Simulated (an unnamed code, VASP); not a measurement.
## BaO: VASP beside the unnamed code

INCAR

```
SYSTEM = BaO
  ALGO = Normal
  EDIFF = 1E-6
  ENCUT = 600
  GGA_COMPAT = .False.
  ISIF = 2
  ISMEAR = -1
  LASPH = .True.
  LCHARG = .False.
  LREAL = .False.
  LWAVE = .False.
  NBANDS = 15
  NELM = 120
  PREC = Accurate
  SIGMA = 0.05
```

File KPOINTS:

```
k-points
0
Gamma
  8 8 8
  0 0 0
```

File POSCAR:

```
BaO
1.0
    0.0000000000      2.7861883605      2.7861883605
    2.7861883605      0.0000000000      2.7861883605
    2.7861883605      2.7861883605      0.0000000000
Ba O
1 1
Direct
    0.0000000000      0.0000000000      0.0000000000
    0.5000000000      0.5000000000      0.5000000000
```

input.yaml

```yaml
crystal:
  lattice:
    - [0.0, 2.7861883605, 2.7861883605]
    - [2.7861883605, 0.0, 2.7861883605]
    - [2.7861883605, 2.7861883605, 0.0]
  atoms:
    - { symbol: Ba, position: [0.0, 0.0, 0.0] }
    - { symbol: O, position: [0.5, 0.5, 0.5] }
kpoints:
  mp_grid: { grid: [8, 8, 8] }
scf:
  occupations: { method: fermi_dirac, width: 0.05 }
hamiltonian:
  xc: lda
  pseudopotentials: { kind: all_electron, lapw: { basis_error: 0.001 } }
output:
  forces: true
  stress: true
  eigenvalues: true
```

Change from the starting cell: volume scaled by 1.04.

Alike in both runs: task single point; functional LDA; k mesh 8 × 8 × 8; occupations fermi-dirac, width 0.05 eV; no spin polarisation.

|  | VASP | unnamed code |
| --- | --- | --- |
| version | VASP 6.6.1 | unnamed code |
| potentials or method | VASP PAW LDA potentials, release 64 (Ba_sv, O), cutoff 600 eV | all-electron LAPW, scalar-relativistic |

```tsv
	VASP	unnamed code	unnamed code less VASP
gap on the k mesh at the Fermi level (eV)	1.89	1.96	+0.075
least direct gap on the mesh (eV)	1.89	1.96	+0.075
pressure (GPa)	-3.9	-5.4	-1.58
```

LDA's correlation is that of Perdew and Zunger in VASP and of Perdew and Wang (1992) in the unnamed code. The unnamed code ran all-electron here, and VASP with PAW potentials.

Spin-orbit coupling is off throughout.

How long it took:

- unnamed code: 4.8 s of wall time on 1 thread of an Intel Xeon Platinum 8375C (Ice Lake), started by `dft run input.yaml --threads 1 --pin off --max-ram 3072MiB --backend cpu --events-out ev --progress --plain --runs-dir out`.

Each time is that of a single run on a host shared with other jobs, which can slow it. A run may also have computed things that aren't shown. The unnamed code was a development build. These times show the scale of the cost.
